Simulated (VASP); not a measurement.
**CsCl: single point with PBE**

Crystal: CsCl.

```
Cs Cl
1.0
     0.00000    3.51000    3.51000
     3.51000    0.00000    3.51000
     3.51000    3.51000    0.00000
Cs Cl
1 1
Direct
  0.00000 0.00000 0.00000
  0.50000 0.50000 0.50000
```

| Item | Value |
| --- | --- |
| Program | VASP 6.6.1 |
| Task | single point |
| Functional | PBE |
| Potentials or basis | VASP PAW PBE potentials, release 64 (Cs_sv, Cl) |
| Cutoff | 500 eV |
| k mesh | 4 × 4 × 4 |
| Occupations | gaussian, width 0.1 eV |
| Spin | no spin polarisation |
| Dipole correction | no |
| Further INCAR settings | ALGO = Normal; EDIFF = 1e-06; NBANDS = 15 |

The pressure is 0.3 GPa and the band gap on the k mesh is 4.90 eV, indirect (least direct gap 4.91 eV).

Levels at points of the mesh, in eV from the valence-band top:
| k point | band 6 | band 7 | band 8 | band 9 | band 10 | band 11 |
| --- | --- | --- | --- | --- | --- | --- |
| (0.00, 0.00, 0.00) | -0.02 | -0.02 | -0.02 | 4.90 | 7.02 | 7.02 |
| (0.50, 0.00, 0.00) | -0.63 | -0.36 | -0.36 | 6.93 | 7.78 | 8.69 |
| (0.50, 0.50, 0.00) | -0.02 | 0.00 | 0.00 | 5.51 | 7.32 | 8.92 |

Wall time 18 s on 1 thread of Intel(R) Xeon(R) Platinum 8259CL CPU @ 2.50GHz (Skylake/Cascade Lake), with other jobs on the host, peak memory 0.2 GiB.

Caveat: spin-orbit coupling is left out, which moves the levels of the heavy elements. A hybrid or GW would open this gap; PBE tends to underestimate it.
